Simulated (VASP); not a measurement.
# GeC2N4 (Pm) in VASP: single point with PBE

Aim: the single point of GeC2N4 with PBE.

All numbers are computed with VASP 6.6.1; they aren't measurements. Logs are shortened: lines on timing, memory, paths and dates and some standing lists are left out, and cuts for length are marked.

**1. The cell of the first run**

Symmetry: Pm, No. 6, monoclinic system. Conventional cell: a = 6.758 Å, b = 2.656 Å, c = 6.799 Å, α = 90.00°, β = 114.92°, γ = 90.00°. Within 2.3 Å of Ge (site symmetry m) lie 4 N at 1.71 to 1.80 Å. Ge (site symmetry m) has 5 N at 1.75 to 2.27 Å within 2.3 Å. Within 1.9 Å of C (site symmetry m) lie 4 N at 1.46 to 1.54 Å. Within 1.8 Å of C (site symmetry m) lie 4 N at 1.36 to 1.63 Å. C (site symmetry m) has 4 N at 1.44 to 1.62 Å within 1.9 Å. Within 2.0 Å of C (site symmetry m) lie 4 N at 1.51 to 1.62 Å. N (site symmetry m) has 2 C at 1.43 to 1.44 Å and 1 Ge at 1.80 Å within 1.9 Å. Within 1.9 Å of N (site symmetry m) lie 2 C at 1.46 to 1.53 Å and 1 Ge at 1.84 Å.

**2. Single point, PBE**

File INCAR:

```
SYSTEM = GeC2N4
PREC     = Accurate       ! precision mode
ENCUT    = 520            ! plane-wave cutoff, eV
EDIFF    = 1E-6           ! SCF threshold, eV
ISMEAR   = -1             ! smearing method
SIGMA    = 0.02           ! smearing width, eV
LREAL    = .False.        ! projectors in reciprocal space
LASPH    = .True.         ! aspherical terms in the spheres
NELM     = 100            ! most SCF steps
ALGO     = Normal         ! electronic algorithm
ISIF     = 2              ! what is computed and relaxed
LWAVE    = .False.        ! write WAVECAR
LCHARG   = .False.        ! write CHGCAR
GGA      = PE             ! functional
NBANDS   = 55             ! bands
```

File KPOINTS:

```
regular mesh
0
Gamma
  4 10 4
  0 0 0
```

File POSCAR:

```
GeC2N4
1.0
    7.2920455160      0.0000000000      0.0235634114
    0.0000000000      2.6562092628      0.0000000000
   -3.6259291467      0.0000000000      5.7025215226
Ge C N
2 4 8
Direct
    0.5798447526      0.5000000000      0.7989416848
    0.8476674662      0.0000000000      0.2635289982
    0.7888775445      0.0000000000      0.6061235227
    0.2211743411      0.5000000000      0.3991772898
    0.1724374203      0.5000000000      0.7588408409
    0.4008761703      0.0000000000      0.1927292715
    0.2873747529      0.5000000000      0.6398045999
    0.6484917715      0.0000000000      0.3516491105
    0.7712613377      0.5000000000      0.7099556639
    0.6206961676      0.0000000000      0.9769464951
    0.0212850675      0.0000000000      0.6595960780
    1.0023236633      0.5000000000      0.2443780817
    0.3309390319      0.0000000000      0.3662189788
    0.3067505127      0.5000000000      0.0321093843
```

Potentials or basis: VASP PAW PBE potentials, release 64 (Ge_d, C, N).

Started as:

```
$ cat potpaw_PBE.64/Ge_d/POTCAR potpaw_PBE.64/C/POTCAR potpaw_PBE.64/N/POTCAR > POTCAR
$ mpirun -np 1 vasp_std > vasp.out
```

OUTCAR:

```text
SYSTEM = GeC2N4
   PREC = Accurate
   ENCUT = 520
   EDIFF = 1E-6
   ISMEAR = -1
   LREAL = .False.
   LASPH = .True.
   NELM = 100
   ISIF = 2
   GGA = PE

 ion  position               nearest neighbor table
   1  0.580  0.500  0.799-  10 1.71  10 1.71   9 1.79   7 1.80
   2  0.848  0.000  0.264-  10 1.75  12 1.79  12 1.79   8 1.84  11 2.27
   3  0.789  0.000  0.606-   8 1.46  11 1.53   9 1.54   9 1.54
   4  0.221  0.500  0.399-  12 1.36   7 1.43  13 1.63  13 1.63
   5  0.172  0.500  0.759-   7 1.44  14 1.56  11 1.62  11 1.62
   6  0.401  0.000  0.193-  13 1.51   8 1.53  14 1.62  14 1.62
   7  0.287  0.500  0.640-   4 1.43   5 1.44   1 1.80
   8  0.648  0.000  0.352-   3 1.46   6 1.53   2 1.84
   9  0.771  0.500  0.710-   3 1.54   3 1.54   1 1.79
  10  0.621  0.000  0.977-   1 1.71   1 1.71   2 1.75
  11  0.021  0.000  0.660-   3 1.53   5 1.62   5 1.62   2 2.27
  12  0.002  0.500  0.244-   4 1.36   2 1.79   2 1.79
  13  0.331  0.000  0.366-   6 1.51   4 1.63   4 1.63
  14  0.307  0.500  0.032-   5 1.56   6 1.62   6 1.62

  LATTYP: Found a simple monoclinic cell.
 ALAT       =     6.7576707446
 B/A-ratio  =     0.3930658008
 C/A-ratio  =     1.0061382865
 COS(beta)  =    -0.4213612731

  Lattice vectors:

 A1 = (  -3.6259291467,   0.0000000000,   5.7025215226)
 A2 = (   0.0000000000,   2.6562092628,   0.0000000000)
 A3 = (  -3.6661163693,   0.0000000000,  -5.7260849340)

Analysis of symmetry for initial positions (statically):
=====================================================================
 Subroutine PRICEL returns:
 Original cell was already a primitive cell.

 Routine SETGRP: Setting up the symmetry group for a
 simple monoclinic supercell.

 Subroutine GETGRP returns: Found  2 space group operations
 (whereof  2 operations were pure point group operations)
 out of a pool of  4 trial point group operations.

The static configuration has the point symmetry C_1h.

Analysis of symmetry for dynamics (positions and initial velocities):
=====================================================================
 Subroutine PRICEL returns:
 Original cell was already a primitive cell.

 Routine SETGRP: Setting up the symmetry group for a
 simple monoclinic supercell.

 Subroutine GETGRP returns: Found  2 space group operations
 (whereof  2 operations were pure point group operations)
 out of a pool of  4 trial point group operations.

[... 136 lines left out ...]
   NUPDOWN=      -1.0000    fix difference up-down
   EMIN   =  10.00;   EMAX   =-10.00  energy-range for DOS
   EFERMI =   0.00;   METHOD = LEGACY
   ISMEAR =    -1;   SIGMA  =   0.02  broadening in eV -4-tet -1-fermi 0-gaus
   EFERMI_NEDOS =   21; number of points for ismear=-14 and -15
   IALGO  =     38    algorithm
   IMIX   =      4    mixing-type and parameters
     AMIX     =   0.40;   BMIX     =  1.00
     AMIX_MAG =   1.60;   BMIX_MAG =  1.00
  volume/ion in A,a.u.               =       7.91        53.35
  Fermi-wavevector in a.u.,A,eV,Ry     =   1.493291  2.821912 30.339897  2.229919
  Thomas-Fermi vector in A             =   2.605711
   LORBIT       =      0    0 simple, 1 ext, 2 COOP (PROOUT), +10 PAW based schemes
   GGA     = PE    functional components
   LHFCALC =     F    Hartree Fock is set to
   AEXX    =    0.0000 exact exchange contribution
   IVDW    =     0    specifies the selected vdW correction
   LEPSILON=     F    determine dielectric tensor
   LRPA    =     F    only Hartree local field effects (RPA)
 non-spin polarized calculation
  energy-cutoff  :      520.00
  volume of cell :      110.68
 maximum number of plane-waves:      3002
   NGX = 27   NGY =  9   NGZ = 25

 number of electron      83.9999983 magnetization

 Free energy of the ion-electron system (eV)
  ---------------------------------------------------
  ext. energy  EPLUGINS =         0.00000000
  ---------------------------------------------------
  free energy    TOTEN  =      -101.29886328 eV

  energy without entropy =     -101.29886328  energy(sigma->0) =     -101.29886328

 E-fermi :   7.9443     XC(G=0): -12.1621

 val. band max:        7.4767181280   @ k =   0.0000   0.0000   0.0000
 cond. band min:       9.3909906444   @ k =   0.0000   0.0000   0.0000
 fundamental gap:      1.9142725164
 Fermi energy:         7.9442913653

 k-point     1 :       0.0000    0.0000    0.0000
  band No.  band energies     occupation
      1     -17.5445      2.00000
      2     -17.2722      2.00000
      3     -17.1873      2.00000
      4     -17.1870      2.00000
      5     -17.1432      2.00000
      6     -17.0838      2.00000
[... 1357 lines left out ...]
     53      15.0023      0.00000
     54      15.5202      0.00000

 [... further k-points ...]

 [bands above 54 left out]

------------------------ aborting loop because EDIFF is reached ----------------------------------------

  FORCE on cell =-STRESS in cart. coord.  units (eV):
  Direction    XX          YY          ZZ          XY          YZ          ZX
  --------------------------------------------------------------------------------------
  -------------------------------------------------------------------------------------
  Total        4.8393562      3.6918427      3.9945034      0.0000000      0.0000000      0.0121797
  in kB       70.0532300     53.4421301     57.8233660      0.0000000      0.0000000      0.1763097
  external PRESSURE =      60.4395754 kB  Pullay stress =       0.0000000 kB

 VOLUME and BASIS-vectors are now :
 -----------------------------------------------------------------------------
  energy-cutoff  :      520.00
  volume of cell :      110.68
      direct lattice vectors                 reciprocal lattice vectors
     7.292045516  0.000000000  0.023563411     0.136854542  0.000000000  0.087018500
     0.000000000  2.656209263  0.000000000     0.000000000  0.376476362  0.000000000
    -3.625929147  0.000000000  5.702521523    -0.000565497  0.000000000  0.175001452

 POSITION                                       TOTAL-FORCE (eV/Angst)
 -----------------------------------------------------------------------------------
      1.33135      1.32810      4.56965         0.176225      0.000000     -0.228715
      5.22569      0.00000      1.52275        -0.032559      0.000000      0.170242
      3.55477      0.00000      3.47502        -0.026564      0.000000      0.106636
      0.16542      1.32810      2.28153         0.253981      0.000000      0.043546
     -1.49408      1.32810      4.33137        -0.057620      0.000000      0.136118
      2.22438      0.00000      1.10849         0.058108      0.000000     -0.078106
     -0.22434      1.32810      3.65527        -0.302922      0.000000     -0.067501
      3.45378      0.00000      2.02057        -0.345632      0.000000     -0.050112
      3.04982      1.32810      4.06671         0.297071      0.000000     -0.029526
      0.98381      0.00000      5.58568        -0.308574      0.000000      0.147798
     -2.23644      0.00000      3.76186         0.009666      0.000000      0.107889
     -0.86915      1.32810      1.39363         0.275229      0.000000     -0.215802
      1.08534      0.00000      2.09617        -0.000017      0.000000     -0.002782
      2.12041      1.32810      0.19033         0.003609      0.000000     -0.039686
 -----------------------------------------------------------------------------------
    total drift:                               -0.000029     -0.000000     -0.000125

  FREE ENERGIE OF THE ION-ELECTRON SYSTEM (eV)
  ---------------------------------------------------
  free  energy   TOTEN  =      -101.2988632815 eV

  energy  without entropy=     -101.2988632815  energy(sigma->0) =     -101.29886328
```

Run time: 7.4 min. Hardware: 1 thread of Intel Xeon Platinum 8259CL at 2.50GHz (Skylake/Cascade Lake), shared host; peak memory 0.4 GiB.

What came out:

| Quantity | Value |
| --- | --- |
| Free energy | -101.2989 eV |
| Pressure | 6.0 GPa |
| Largest force | 0.350 eV/Å |
| Band gap on the k mesh | 1.91 eV, direct |

Forces on the atoms (eV/Å):
```
Ge   0.176  0.000 -0.229
Ge  -0.033  0.000  0.170
C   -0.027  0.000  0.107
C    0.254  0.000  0.044
C   -0.058  0.000  0.136
C    0.058  0.000 -0.078
N   -0.303  0.000 -0.068
N   -0.346  0.000 -0.050
N    0.297  0.000 -0.030
N   -0.309  0.000  0.148
N    0.010  0.000  0.108
N    0.275  0.000 -0.216
N    0.000  0.000 -0.003
N    0.004  0.000 -0.040
```

A k mesh can miss the band edges.
